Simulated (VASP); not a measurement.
Input of a VASP 6.6.1 run:

The input INCAR:

```
SYSTEM = CuO2
ALGO = Normal
EDIFF = 1E-7
ENCUT = 520
GGA = PE
ISIF = 2
ISMEAR = 0
IVDW = 12
LASPH = .True.
LCHARG = .True.
LELF = .True.
LREAL = .False.
LVHAR = .True.
LWAVE = .False.
NBANDS = 18
NELM = 60
PREC = Accurate
SIGMA = 0.1
```

The input KPOINTS:

```
k-points
0
Gamma
  18 18 6
  0 0 0
```

Contents of POSCAR:

```
CuO2
1.0
    2.3635997678      0.0000000000      0.0000000000
    0.0000000000      2.3640131607      0.0000000000
    0.0000000000      0.0000000000      7.2599790221
Cu O
1 2
Direct
    0.0000000000      0.5000000000      0.0000000000
    0.0000000000      0.5000000000      0.4160466720
    0.0000000000      0.5000000000      0.5839533280
```

Potentials or basis: VASP PAW PBE potentials, release 64 (Cu, O).

Run with:

```sh
$ cat potpaw_PBE.64/Cu/POTCAR potpaw_PBE.64/O/POTCAR > POTCAR
$ mpirun -np 1 vasp_std > vasp.out
```

(1) Estimate the dispersion energy per atom.

(2) What does it give for the band gap on the k mesh?

Answers

(1) -0.152 eV.

(2) zero (an odd number of electrons rules out a gap without spin polarisation).

Caveat: the standard files for N, O and F lose accuracy on very short bonds; an odd number of electrons without spin polarisation forces a metal; a magnetic or distorted state may lie lower; semilocal functionals often make such compounds metallic where correlation or magnetic order opens a gap, which also shifts bond lengths.

Cost: the PBE+D3(BJ) single point behind this (3 atoms in its input) needed 3.2 min of wall time on one MPI rank of Intel Xeon 6975P-C (Granite Rapids). The host was shared with other jobs, which can slow a run.
